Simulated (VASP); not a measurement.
Runs of VASP 6.6.1 on Sb. The structure is that of space group P6_3/mmc (No. 194), or close to it. The cells are those of the table. This isn't the form of Sb at room conditions, which is rhombohedral.

| task | cell | cutoff (eV) | gap on the mesh (eV) | pressure (GPa) |
| --- | --- | --- | --- | --- |
| single point | a = 3.369, b = 3.369, c = 5.170 Å, angles 90.0, 90.0, 120.0°, 2 atoms | 500 | none | 2.1 |
| electric field gradients | a = 3.369, b = 3.369, c = 5.223 Å, angles 90.0, 90.0, 120.0°, 2 atoms | 400 | none | 1.3 |
| electric field gradients | a = 3.369, b = 3.369, c = 5.277 Å, angles 90.0, 90.0, 120.0°, 2 atoms | 400 | none | (b) |
| electric field gradients | a = 3.369, b = 3.369, c = 5.490 Å, angles 90.0, 90.0, 120.0°, 2 atoms | 400 | none | (a) |
| electric field gradients | a = 3.369, b = 3.369, c = 5.383 Å, angles 90.0, 90.0, 120.0°, 2 atoms | 400 | none | -0.8 |
| single point | a = 3.369, b = 3.369, c = 5.383 Å, angles 90.0, 90.0, 120.0°, 2 atoms | 500 | none | -0.8 |
| electric field gradients | a = 3.302, b = 3.302, c = 5.330 Å, angles 90.0, 90.0, 120.0°, 2 atoms | 400 | none | 2.8 |

Alike in all rows: level PBEsol; potentials or basis VASP PAW PBE potentials, release 64 (Sb); no spin polarisation; k mesh 12 × 12 × 7; smearing fermi-dirac 0.05 eV.

Estimate the missing entries.

(a) -2.0; (b) 0.5.

Caveats: the PAW data sets were made with another functional, which shifts forces and pressure a little; spin-orbit coupling is left out, which moves the levels of the heavy elements.

A k mesh can miss the band edges, and the runs leave out spin-orbit coupling on Sb.

A gap of «none» marks levels without a gap at the run's occupations.

Cost: 7 timed runs behind this (inputs of 2 atoms) took 12 to 56 s of wall time each (median 21 s), on one MPI rank of Intel Xeon 8481C. Launch command: `mpirun -np 1 vasp_std > vasp.out`. The hosts were shared with other jobs.
